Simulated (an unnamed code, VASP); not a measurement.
**NaF in VASP and in the unnamed code**

```
Na F
1.0
     3.86806    0.00000    0.00000
    -1.93403    3.34984    0.00000
     0.00000    0.00000    4.50587
Na F
2 2
Direct
  0.33333 0.66667 0.93750
  0.66667 0.33333 0.43750
  0.33333 0.66667 0.43750
  0.66667 0.33333 0.93750
```

Change from the starting cell: uniaxial_z strain -1.0%.

Alike in both runs: task single point; functional r2SCAN; k mesh 12 × 12 × 6; no spin polarisation.

|  | VASP | unnamed code |
| --- | --- | --- |
| version | VASP 6.6.1 | unnamed code |
| potentials or method | VASP PAW PBE potentials, release 64 (Na_pv, F) | plane waves, PAW |
| plane-wave cutoff (eV) | 520 | 500 |
| occupations | gaussian, width 0.01 eV | fixed |
| valence electrons in the cell | 28 | 32 |

VASP gave:

```
gap on the k mesh at the Fermi level (eV)                     : 6.38
pressure (GPa)                                                : 0.0
traceless stress, the component that is largest in VASP (GPa) : 0.55
```

What did the unnamed code give for the same quantities?

gap on the k mesh at the Fermi level (eV): 6.37; pressure (GPa): 0.5; traceless stress, the component that is largest in VASP (GPa): 0.64.

VASP's potentials were made for PBE, not for r2SCAN. VASP's potentials hold 28 valence electrons a cell and the unnamed code's 32, so a difference there can come from the potentials and not from the codes.

Cost of the runs:

|  | VASP | unnamed code |
| --- | --- | --- |
| wall time | not given | 13 s |
| run on | 1 core | 2 threads |
| processor | Intel Xeon 6975P-C (Granite Rapids) | Arm Neoverse N1 |
| launch command | `mpirun -np 1 vasp_std > vasp.out` | `dft run input.yaml --threads 2 --pin off --max-ram 2211MiB --backend cpu --events-out ev --progress --plain --runs-dir out` |

Each run was timed once on a host shared with other jobs, which can slow it. A run may also have computed things that aren't shown. The unnamed code was a development build.
